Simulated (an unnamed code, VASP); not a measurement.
**Two plane-wave programs on YTi2F**

```
Y Ti F
1.0
     3.87101    0.00000    0.00000
     0.00000    3.87101    0.00000
     0.00000    0.00000    5.24370
Y Ti F
1 2 1
Direct
  0.00000 0.00000 0.00000
  0.00000 0.00000 0.50000
  0.50000 0.50000 0.00000
  0.50000 0.50000 0.50000
```

Change from the starting cell: species swapped into the LaGdN2 type (P4/mmm, No. 123).

Alike in both runs: functional PBE; k mesh 12 × 12 × 10; occupations gaussian, width 0.1 eV; no spin polarisation.

The unnamed code relaxed the structure, and its values are those at the end. VASP's run is a single point on that final structure, the one shown.

```csv
,VASP,unnamed code
version,VASP 6.6.1,unnamed code
potentials or method,"VASP PAW PBE potentials, release 64 (Y_sv, Ti_sv, F)","scalar-relativistic, plane waves, PAW"
plane-wave cutoff (eV),600,420
valence electrons in the cell,42,42
```

```csv
,VASP,unnamed code,unnamed code less VASP
gap on the k mesh at the Fermi level (eV),none,none,-
pressure (GPa),-0.1,0.0,+0.14
```

A gap of «none» marks a metal or a gap that the smearing closes. With one functional, cell and mesh, what is left measures potentials, basis and numerics.

Run times:

|  | unnamed code | VASP |
| --- | --- | --- |
| wall time | 63 s | not given |
| run on | 1 thread | 1 core |
| processor | Intel Xeon 6975P-C (Granite Rapids) | virtual AMD Turin |
| launch command | `dft run input.yaml --threads 1 --pin off --max-ram 2560MiB --backend cpu --events-out ev --progress --plain --runs-dir out` | `mpirun -np 1 vasp_std > vasp.out` |

Each time is that of a single run on a shared host, so it is rough. The unnamed code's time covers its whole relaxation, of 6 steps. The unnamed code was a development build.
